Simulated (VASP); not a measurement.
A run of VASP 6.6.1 is set up as follows.

Contents of INCAR:

```
SYSTEM = Ti8AgO16
PREC     = Accurate       ! precision mode
ENCUT    = 520            ! plane-wave cutoff, eV
EDIFF    = 1E-6           ! SCF threshold, eV
ISMEAR   = -1             ! smearing method
SIGMA    = 0.01           ! smearing width, eV
LREAL    = .FALSE.        ! projectors in reciprocal space
LASPH    = .TRUE.         ! aspherical terms in the spheres
NELM     = 120            ! most SCF steps
ALGO     = Normal         ! electronic algorithm
ISIF     = 2              ! what is computed and relaxed
LWAVE    = .FALSE.        ! write WAVECAR
LCHARG   = .FALSE.        ! write CHGCAR
GGA      = PE             ! functional
NBANDS   = 120            ! bands
NELECT   = 202.0        
GGA_COMPAT= .FALSE.
```

Contents of KPOINTS:

```
Automatic mesh
0
Gamma
  1 1 1
  0.25 0.25 0.25
```

File POSCAR:

```
Ti8AgO16
1.0
    4.6435389800      4.6435389800      0.0000000000
   -4.6435389800      4.6435389800      0.0000000000
    0.0000000000      0.0000000000      5.9273749100
Ti O Ag
8 16 1
Direct
    0.0179989875      0.4969199160      0.0045143087
    0.4813955497     -0.0075352011      0.0075824460
   -0.0223035707      0.0261969374      0.2353100692
    0.5206815342      0.4650898828      0.2226503334
   -0.0334637010      0.4749821224      0.5174801740
    0.5316716433      0.0202113087      0.5227629511
    0.0013018088     -0.0193738010      0.7488345292
    0.4970494508      0.5167673859      0.7379524775
    0.2028347353      0.4546403097      0.2378047654
    0.6878842869      0.0162192027      0.2456996600
   -0.0083056264      0.1936661895     -0.0108739536
    0.5014548193      0.6917986505      0.0096933298
    0.0015431118      0.8054149036      0.0077965374
    0.5077884584      0.3036540677     -0.0181866343
    0.2971976774      0.0446980204      0.2374941726
    0.8122931704      0.4898007769      0.2447014103
    0.1929628466      0.5024020494      0.7432747324
    0.6961095867      0.0114961886      0.7680118213
   -0.0103978884      0.1887928590      0.5071746002
    0.5533243096      0.7107811551      0.5211951407
   -0.0433766144      0.8024035151      0.5088244030
    0.5130095839      0.3150517324      0.5034348333
    0.3074927348      0.0019886772      0.7436340820
    0.8052557578      0.4898021767      0.7639685474
    0.2575433317      0.7457059185      0.3808082050
```

Potentials or basis: VASP PAW PBE potentials, release 64 (Ti_sv, O, Ag).

Run with:

```bash
$ cat potpaw_PBE.64/Ti_sv/POTCAR potpaw_PBE.64/O/POTCAR potpaw_PBE.64/Ag/POTCAR > POTCAR
$ mpirun -np 1 vasp_std > vasp.out
```

**Question.** Predict the largest force.

**Answer.** 0.244 eV/Å.

Forces on the atoms (eV/Å):
```
Ti  -0.037  0.044  0.033
Ti  -0.062  0.063  0.009
Ti   0.101  0.023  0.056
Ti  -0.009  0.049  0.127
Ti   0.003  0.240 -0.040
Ti  -0.151  0.133 -0.030
Ti   0.004  0.012 -0.057
Ti   0.043 -0.024  0.177
O    0.087 -0.061 -0.014
O   -0.012 -0.054 -0.008
O   -0.026  0.043 -0.089
O   -0.049  0.007 -0.115
O   -0.015 -0.015  0.062
O    0.079 -0.069 -0.133
O    0.012 -0.043  0.113
O   -0.018 -0.087 -0.025
O    0.061 -0.001 -0.091
O    0.053  0.059  0.033
O    0.008 -0.064 -0.027
O    0.025 -0.055 -0.084
O    0.064 -0.073 -0.026
O    0.034 -0.047  0.032
O    0.028 -0.040  0.024
O   -0.078 -0.044  0.077
Ag  -0.147  0.004 -0.004
```

Caveat: the cell carries a net charge on a neutralising background, which shifts energy and pressure.

Time and hardware: the PBE single point behind this (25 atoms in its input) took 5.1 min on one MPI rank of Intel Xeon 8481C. The host was shared, so the time is rough.
